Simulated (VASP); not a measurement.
Here is a VASP 6.6.1 calculation.

File INCAR:

```
SYSTEM = Si3N4
PREC = Accurate
ENCUT = 600
EDIFF = 1E-6
ISMEAR = 0
SIGMA = 0.02
LREAL = .FALSE.
LASPH = .TRUE.
NELM = 100
ALGO = Normal
ISIF = 3
LWAVE = .FALSE.
LCHARG = .FALSE.
GGA = PS
IBRION = 2
NSW = 100
EDIFFG = -0.005
```

KPOINTS

```
Automatic mesh
0
G
  6 6 8
  0 0 0
```

Contents of POSCAR:

```
Si3N4
1.0
    7.6044000000      0.0000000000      0.0000000000
   -3.8022000000      6.5856035805      0.0000000000
    0.0000000000      0.0000000000      2.9063000000
Si N
6 8
Direct
    0.7684770000      0.1745570000      0.2500000000
    0.5939200000      0.7684770000      0.7500000000
    0.8254430000      0.5939200000      0.2500000000
    0.2315230000      0.8254430000      0.7500000000
    0.4060800000      0.2315230000      0.2500000000
    0.1745570000      0.4060800000      0.7500000000
    0.0305000000      0.3302400000      0.2500000000
    0.7002600000      0.0305000000      0.7500000000
    0.6697600000      0.7002600000      0.2500000000
    0.9695000000      0.6697600000      0.7500000000
    0.2997400000      0.9695000000      0.2500000000
    0.3302400000      0.2997400000      0.7500000000
    0.6666666667      0.3333333333      0.2500000000
    0.3333333333      0.6666666667      0.7500000000
```

Potentials or basis: VASP PAW PBE potentials, release 64 (Si, N).

Run with:

```console
$ cat potpaw_PBE.64/Si/POTCAR potpaw_PBE.64/N/POTCAR > POTCAR
$ mpirun -np 1 vasp_std > vasp.out
```

(1) What does it give for the band gap on the k mesh?

(2) Predict the relaxed cell.

(3) Predict the relaxed volume.

## Answers

(1) 4.19 eV (least direct gap 4.38 eV).

(2) a = 7.626 Å, b = 7.626 Å, c = 2.911 Å, α = 90.00°, β = 90.00°, γ = 120.00°.

(3) 10.47 Å³/atom.

Caveat: the PAW data sets were made with another functional, which shifts forces and pressure a little.

Timing: the PBEsol cell relaxation behind this (14 atoms in its input) took 17 min of wall time on one MPI rank of Intel Xeon 6975P-C (Granite Rapids). The host was shared with other jobs, which can slow a run.
